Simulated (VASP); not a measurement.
# Mg2Ti3O3 (P-62m) in VASP: relaxation of cell and atoms with PBE

Aim: the relaxation of cell and atoms of Mg2Ti3O3 with PBE.

All numbers are computed with VASP 6.6.1; they aren't measurements. Logs are shortened: lines on timing, memory, paths and dates and some standing lists are left out, and cuts for length are marked.

## 1. The cell of the first run

It takes space group P-62m (No. 189, hexagonal). The conventional cell has a = 4.841 Å, b = 4.841 Å, c = 5.183 Å, α = 90.00°, β = 90.00°, γ = 120.00°. Within 2.6 Å of Mg (site symmetry -6) lie 3 O at 1.87 Å and 2 Ti at 2.59 Å. Within 3.9 Å of Ti (site symmetry -62m) lie 6 Ti at 2.80 Å and 6 O at 2.85 Å and 12 Mg at 3.81 Å. Ti (site symmetry -6) has 2 Mg at 2.59 Å and 6 Ti at 2.80 Å and 6 O at 3.20 Å within 3.4 Å. O (site symmetry m2m) has 2 Mg at 1.87 Å and 2 O at 2.04 Å within 2.5 Å.

The cell was generated, and may not be a known phase.

## 2. Relaxation of cell and atoms, PBE, collinear spin

Input file INCAR:

```
PREC     = Accurate       # precision mode
ENCUT    = 600            # plane-wave cutoff, eV
EDIFF    = 1E-6           # SCF threshold, eV
ISMEAR   = 0              # smearing method
SIGMA    = 0.2            # smearing width, eV
LREAL    = F              # projectors in reciprocal space
LASPH    = T              # aspherical terms in the spheres
NELM     = 150            # most SCF steps
ALGO     = Normal         # electronic algorithm
ISIF     = 3              # what is computed and relaxed
LWAVE    = F              # write WAVECAR
LCHARG   = F              # write CHGCAR
ISPIN    = 2              # spin polarisation
MAGMOM   = 0 0 1 1 1 0 0 0 # initial moments
LORBIT   = 11             # projections on sites
LMAXMIX  = 4              # l up to which the mixer works
GGA      = PE             # functional
IBRION   = 2              # ionic algorithm
NSW      = 36             # ionic steps
EDIFFG   = -0.08          # ionic threshold
```

Input file KPOINTS:

```
Automatic mesh
0
Gamma
  4 4 3
```

Input file POSCAR:

```
Mg2Ti3O3
1.0
    4.8413586300      0.0000000000      0.0000000000
   -2.4206793200      4.1927395600      0.0000000000
    0.0000000000      0.0000000000      5.1828025800
Mg Ti O
2 3 3
Direct
    0.3333333300      0.6666666700      0.5000000000
    0.6666666700      0.3333333300      0.5000000000
    0.0000000000      0.0000000000      0.0000000000
    0.3333333300      0.6666666700      0.0000000000
    0.6666666700      0.3333333300      0.0000000000
    0.7572424900      0.0000000000      0.5000000000
    0.0000000000      0.7572424900      0.5000000000
    0.2427575100      0.2427575100      0.5000000000
```

Potentials or basis: VASP PAW PBE potentials, release 64 (Mg, Ti_sv, O).

On the command line:

```sh
$ cat potpaw_PBE.64/Mg/POTCAR potpaw_PBE.64/Ti_sv/POTCAR potpaw_PBE.64/O/POTCAR > POTCAR
$ mpirun -np 1 vasp_std > vasp.out
```

OUTCAR:

```text
PREC = Accurate
   ENCUT = 600
   EDIFF = 1E-6
   ISMEAR = 0
   LREAL = F
   LASPH = T
   NELM = 150
   ISIF = 3
   ISPIN = 2
   LORBIT = 11
   GGA = PE
   IBRION = 2
   NSW = 36
   EDIFFG = -0.08

 ion  position               nearest neighbor table
   1  0.333  0.667  0.500-   7 1.87   6 1.87   8 1.87   4 2.59   4 2.59   2 2.80   2 2.80   2 2.80

   2  0.667  0.333  0.500-   6 1.87   7 1.87   8 1.87   5 2.59   5 2.59   1 2.80   1 2.80   1 2.80

   3  0.000  0.000  0.000-   4 2.80   5 2.80   5 2.80   4 2.80   5 2.80   4 2.80
   4  0.333  0.667  0.000-   1 2.59   1 2.59   5 2.80   5 2.80   3 2.80   3 2.80   3 2.80   5 2.80

   5  0.667  0.333  0.000-   2 2.59   2 2.59   4 2.80   4 2.80   3 2.80   3 2.80   3 2.80   4 2.80

   6  0.757  0.000  0.500-   2 1.87   1 1.87
   7  0.000  0.757  0.500-   1 1.87   2 1.87
   8  0.243  0.243  0.500-   2 1.87   1 1.87

  LATTYP: Found a hexagonal cell.
 ALAT       =     4.8413586300
 C/A-ratio  =     1.0705264733

  Lattice vectors:

 A1 = (   4.8413586300,   0.0000000000,   0.0000000000)
 A2 = (  -2.4206793200,   4.1927395600,   0.0000000000)
 A3 = (   0.0000000000,   0.0000000000,   5.1828025800)

Analysis of symmetry for initial positions (statically):
=====================================================================
 Subroutine PRICEL returns:
 Original cell was already a primitive cell.

 Routine SETGRP: Setting up the symmetry group for a
 hexagonal supercell.

 Subroutine GETGRP returns: Found 12 space group operations
 (whereof 12 operations were pure point group operations)
 out of a pool of 24 trial point group operations.

The static configuration has the point symmetry D_3h.

Analysis of symmetry for dynamics (positions and initial velocities):
=====================================================================
 Subroutine PRICEL returns:
 Original cell was already a primitive cell.

 Routine SETGRP: Setting up the symmetry group for a
 hexagonal supercell.

 Subroutine GETGRP returns: Found 12 space group operations
 (whereof 12 operations were pure point group operations)
 out of a pool of 24 trial point group operations.

The dynamic configuration has the point symmetry D_3h.

Analysis of structural, dynamic, and magnetic symmetry:
=====================================================================
 Subroutine PRICEL returns:
 Original cell was already a primitive cell.

 Routine SETGRP: Setting up the symmetry group for a
 hexagonal supercell.

 Subroutine GETGRP returns: Found 12 space group operations
 (whereof 12 operations were pure point group operations)
 out of a pool of 24 trial point group operations.

The overall configuration has the point symmetry D_3h.

 Subroutine INISYM returns: Found 12 space group operations
 (whereof 12 operations are pure point group operations),
 and found     1 'primitive' translations

----------------------------------------------------------------------------------------

                                     Primitive cell

  volume of cell :     105.2034

  direct lattice vectors                    reciprocal lattice vectors
     4.841358630  0.000000000  0.000000000     0.206553589  0.119253770  0.000000000
    -2.420679320  4.192739560  0.000000000     0.000000000  0.238507540  0.000000000
     0.000000000  0.000000000  5.182802580     0.000000000  0.000000000  0.192945802

  length of vectors
     4.841358630  4.841358630  5.182802580     0.238507540  0.238507540  0.192945802

  position of ions in fractional coordinates (direct lattice)
     0.333333330  0.666666670  0.500000000
     0.666666670  0.333333330  0.500000000
     0.000000000  0.000000000  0.000000000
     0.333333330  0.666666670  0.000000000
     0.666666670  0.333333330  0.000000000
     0.757242490  0.000000000  0.500000000
     0.000000000  0.757242490  0.500000000
     0.242757510  0.242757510  0.500000000

  ion indices of the primitive-cell ions
   primitive index   ion index
                 1           1
                 2           2
                 3           3
                 4           4
                 5           5
                 6           6
                 7           7
                 8           8

----------------------------------------------------------------------------------------

 KPOINTS: Automatic mesh

Automatic generation of k-mesh.
 Grid dimensions read from file:
 generate k-points for:    4    4    3

 Generating k-lattice:

  Cartesian coordinates                     Fractional coordinates (reciprocal lattice)
     0.051638397  0.029813443  0.000000000     0.250000000  0.000000000  0.000000000
     0.000000000  0.059626885  0.000000000     0.000000000  0.250000000  0.000000000
     0.000000000  0.000000000  0.064315267     0.000000000  0.000000000  0.333333333

  Length of vectors
     0.059626885  0.059626885  0.064315267

  Shift w.r.t. Gamma in fractional coordinates (k-lattice)
     0.000000000  0.000000000  0.000000000

 Subroutine IBZKPT returns following result:
 ===========================================

 Found      8 irreducible k-points:

 Following reciprocal coordinates:
            Coordinates               Weight
  0.000000  0.000000  0.000000      1.000000
  0.250000  0.000000  0.000000      6.000000
  0.500000  0.000000  0.000000      3.000000
  0.250000  0.250000  0.000000      6.000000
  0.000000  0.000000  0.333333      2.000000
  0.250000  0.000000  0.333333     12.000000
  0.500000  0.000000  0.333333      6.000000
  0.250000  0.250000  0.333333     12.000000
   k-points           NKPTS =      8   k-points in BZ     NKDIM =      8   number of bands    NBANDS=     36
   number of dos      NEDOS =    301   number of ions     NIONS =      8
   total plane-waves  NPLWV =  67200
   dimension x,y,z NGX =    40 NGY =   40 NGZ =   42
   dimension x,y,z NGXF=    80 NGYF=   80 NGZF=   84
   ions per type =               2   3   3
   NGX,Y,Z   is equivalent  to a cutoff of  13.74, 13.74, 13.47 a.u.
   NGXF,Y,Z  is equivalent  to a cutoff of  27.47, 27.47, 26.94 a.u.
 SYSTEM =  unknown system
   PREC   = accura    normal or accurate (medium, high low for compatibility)
   ISTART =      0    job   : 0-new  1-cont  2-samecut
   ICHARG =      2    charge: 1-file 2-atom 10-const
   ISPIN  =      2    spin polarized calculation?
   LNONCOLLINEAR =      F non collinear calculations
   LSORBIT =      F    spin-orbit coupling
   LASPH  =      T    aspherical Exc in radial PAW
   ENCUT  =  600.0 eV  44.10 Ry    6.64 a.u.   9.67  9.67 10.35*2*pi/ulx,y,z
   NELM   =    150;   NELMIN=  2; NELMDL= -5     # of ELM steps
   EDIFF  = 0.1E-05   stopping-criterion for ELM
   LREAL  =      F    real-space projection
   EDIFFG = -.8E-01   stopping-criterion for IOM
   NSW    =     36    number of steps for IOM
   IBRION =      2    ionic relax: 0-MD 1-quasi-New 2-CG
   NFREE  =      1    steps in history (QN), initial steepest desc. (CG)
   ISIF   =      3    stress and relaxation
   ISYM   =      2    0-nonsym 1-usesym 2-fastsym
   POTIM  = 0.5000    time-step for ionic-motion
   TEBEG  =    0.0;   TEEND  =   0.0 temperature during run
   PSTRESS=    0.0 pullay stress
   NELECT =      58.0000    total number of electrons
   NUPDOWN=      -1.0000    fix difference up-down
   EMIN   =  10.00;   EMAX   =-10.00  energy-range for DOS
   EFERMI =   0.00;   METHOD = LEGACY
   ISMEAR =     0;   SIGMA  =   0.20  broadening in eV -4-tet -1-fermi 0-gaus
   EFERMI_NEDOS =   21; number of points for ismear=-14 and -15
   IALGO  =     38    algorithm
   IMIX   =      4    mixing-type and parameters
     AMIX     =   0.40;   BMIX     =  1.00
     AMIX_MAG =   1.60;   BMIX_MAG =  1.00
  volume/ion in A,a.u.               =      13.15        88.74
  Fermi-wavevector in a.u.,A,eV,Ry     =   1.342376  2.536723 24.517341  1.801974
  Thomas-Fermi vector in A             =   2.470535
   LORBIT       =     11    0 simple, 1 ext, 2 COOP (PROOUT), +10 PAW based schemes
   GGA     = PE    functional components
   LHFCALC =     F    Hartree Fock is set to
   AEXX    =    0.0000 exact exchange contribution
   IVDW    =     0    specifies the selected vdW correction
   LEPSILON=     F    determine dielectric tensor
   LRPA    =     F    only Hartree local field effects (RPA)
 conjugate gradient relaxation of ions
 spin polarized calculation
 Gauss-broadening in eV      SIGMA  =   0.20
  energy-cutoff  :      600.00
  volume of cell :      105.20
 maximum number of plane-waves:      3549
 NGX is ok and might be reduce to    40

--------------------------------------- Ionic step        1  -------------------------------------------

 number of electron      57.9999994 magnetization       1.9840182

 Free energy of the ion-electron system (eV)
  ---------------------------------------------------
  ext. energy  EPLUGINS =         0.00000000
  ---------------------------------------------------
  free energy    TOTEN  =       -40.42344328 eV

  energy without entropy =      -40.22110663  energy(sigma->0) =      -40.32227495

 E-fermi :   6.2460     XC(G=0): -10.9057

 val. band max:        6.2392266026   @ k =   0.2500   0.0000   0.0000
 cond. band min:       6.2675243233   @ k =   0.0000   0.0000   0.3333
 fundamental gap:      0.0282977206
 Fermi energy:         6.2460155719

 spin component 1

 k-point     1 :       0.0000    0.0000    0.0000
  band No.  band energies     occupation
      1     -50.9575      1.00000
      2     -50.7876      1.00000
      3     -50.7241      1.00000
      4     -27.4808      1.00000
      5     -27.3452      1.00000
      6     -27.2925      1.00000
[... 301 lines left out ...]
     35       7.4629      0.00000
     36       7.8847      0.00000
 Fermi energy:         6.2460155719

 spin component 2

 k-point     1 :       0.0000    0.0000    0.0000
  band No.  band energies     occupation
      1     -50.8864      1.00000
      2     -50.2616      1.00000
      3     -50.1727      1.00000
      4     -27.3372      1.00000
      5     -27.1068      1.00000
      6     -27.1068      1.00000
[... 508 lines left out ...]
  energy  without entropy=      -42.9154257759  energy(sigma->0) =      -42.99242745

--------------------------------------- Ionic step        6  -------------------------------------------

 number of electron      57.9999996 magnetization       4.6507833

 Free energy of the ion-electron system (eV)
  ---------------------------------------------------
  ext. energy  EPLUGINS =         0.00000000
  ---------------------------------------------------
  free energy    TOTEN  =       -43.08978101 eV

  energy without entropy =      -42.94296191  energy(sigma->0) =      -43.01637146

 E-fermi :   4.0896     XC(G=0):  -9.8899

 val. band max:        4.0591833896   @ k =   0.2500   0.0000   0.0000
 cond. band min:       4.0944293158   @ k =   0.2500   0.0000   0.3333
 fundamental gap:      0.0352459262
 Fermi energy:         4.0895823320

 spin component 1

 k-point     1 :       0.0000    0.0000    0.0000
  band No.  band energies     occupation
      1     -53.8339      1.00000
      2     -53.4895      1.00000
      3     -53.4597      1.00000
      4     -30.2662      1.00000
      5     -29.9747      1.00000
      6     -29.9747      1.00000
[... 301 lines left out ...]
     35       4.8953      0.00000
     36       5.1119      0.00000
 Fermi energy:         4.0895823320

 spin component 2

 k-point     1 :       0.0000    0.0000    0.0000
  band No.  band energies     occupation
      1     -53.1487      1.00000
      2     -52.2538      1.00000
      3     -52.2224      1.00000
      4     -29.6323      1.00000
      5     -29.2488      1.00000
      6     -29.2488      1.00000
[... 336 lines left out ...]
  FREE ENERGIE OF THE ION-ELECTRON SYSTEM (eV)
  ---------------------------------------------------
  free  energy   TOTEN  =       -43.0897810067 eV

  energy  without entropy=      -42.9429619057  energy(sigma->0) =      -43.01637146

 reached required accuracy - stopping structural energy minimisation

 total charge

# of ion       s       p       d       tot
------------------------------------------
    1        0.215   0.239   0.099   0.553
    2        0.215   0.239   0.099   0.553
    3        2.176   6.007   1.794   9.977
    4        2.224   6.018   1.939  10.181
    5        2.224   6.018   1.939  10.181
    6        1.586   3.356   0.000   4.942
    7        1.586   3.356   0.000   4.942
    8        1.586   3.356   0.000   4.942
--------------------------------------------------
tot         11.811  28.589   5.871  46.271

 magnetization (x)

# of ion       s       p       d       tot
------------------------------------------
    1        0.006   0.013   0.008   0.028
    2        0.006   0.013   0.008   0.028
    3        0.005   0.028   0.670   0.702
    4        0.028   0.033   1.261   1.322
    5        0.028   0.033   1.261   1.322
    6        0.006  -0.026   0.000  -0.020
    7        0.006  -0.026   0.000  -0.020
    8        0.006  -0.026   0.000  -0.020
--------------------------------------------------
tot          0.090   0.043   3.210   3.342
```

It took 28 min on 1 thread of Intel Xeon 8259CL, shared host; peak memory 0.34 GiB.

What came out:

- Free energy: -43.0898 eV
- Relaxed volume: 16.14 Å³/atom
- Relaxed cell: a = 5.311 Å, b = 5.311 Å, c = 5.285 Å, α = 90.00°, β = 90.00°, γ = 120.00°
- Space group after relaxing (to 0.1 Å): P-62m (No. 189)
- Energy gained by relaxing: 333.3 meV/atom
- Ionic steps: 6
- Pressure after relaxing: 0.3 GPa
- Largest force after relaxing: 0.065 eV/Å
- Net moment: 4.65 μB per cell
- Site moments: Mg +0.03; Ti +0.70, +1.32 (each value once); O -0.02 μB
- Valence electrons inside the program's atomic spheres: Mg 0.55; Ti 9.98, 10.18 (each value once); O 4.94

Forces in eV/Å, atoms in the order of the input:
```
Mg   0.000  0.000  0.000
Mg   0.000  0.000  0.000
Ti   0.000  0.000  0.000
Ti   0.000  0.000  0.000
Ti   0.000  0.000  0.000
O   -0.065  0.000  0.000
O    0.032 -0.056  0.000
O    0.032  0.056  0.000
```

Step by step:
| step | energy change (eV) | largest force (eV/Å) | pressure (GPa) | volume (Å³) |
| --- | --- | --- | --- | --- |
| 1 | 0.0000 | 3.9045 | 18.09 | 105.20 |
| 2 | -2.4873 | 1.1560 | -1.71 | 129.33 |
| 3 | -2.5151 | 1.0441 | -3.08 | 132.57 |
| 4 | -2.6439 | 0.0161 | 1.28 | 127.92 |
| 5 | -2.6460 | 0.1389 | 0.75 | 128.42 |
| 6 | -2.6663 | 0.0646 | 0.33 | 129.11 |

Final structure:
```xyz
8
Lattice="5.3114 0.0000 0.0000 -2.6557 4.5998 0.0000 0.0000 0.0000 5.2848" Properties=species:S:1:pos:R:3 pbc="T T T"
Mg    0.0000    3.0665    2.6424
Mg    2.6557    1.5333    2.6424
Ti    0.0000    0.0000    5.2848
Ti    0.0000    3.0665    5.2848
Ti    2.6557    1.5333    5.2848
O     1.0646    4.5998    2.6424
O     3.4512    3.2219    2.6424
O     0.7955    1.3779    2.6424
```

Levels at points of the mesh, in eV from the Fermi level:
Spin up:
| k point | band 29 | band 30 | band 31 | band 32 | band 33 | band 34 |
| --- | --- | --- | --- | --- | --- | --- |
| (0.00, 0.00, 0.00) | -0.35 | -0.35 | -0.31 | -0.31 | 0.18 | 0.33 |
| (0.50, 0.00, 0.00) | -0.46 | -0.17 | -0.14 | 0.04 | 0.49 | 0.49 |
Spin down:
```tsv
k point	band 23	band 24	band 25	band 26	band 27	band 28	band 29	band 30
(0.00, 0.00, 0.00)	-2.62	-1.24	-1.24	0.28	0.28	0.38	0.54	0.54
(0.50, 0.00, 0.00)	-1.70	-1.53	-1.12	-0.98	-0.88	0.27	0.55	0.78
```

Caveat: the k points lie up to 0.40 Å⁻¹ apart in the final cell; the volume moved by over 15 % at a fixed basis, so the end points are rough; the relaxation stopped at a loose force limit of 0.08 eV/Å, so its end isn't a converged minimum.
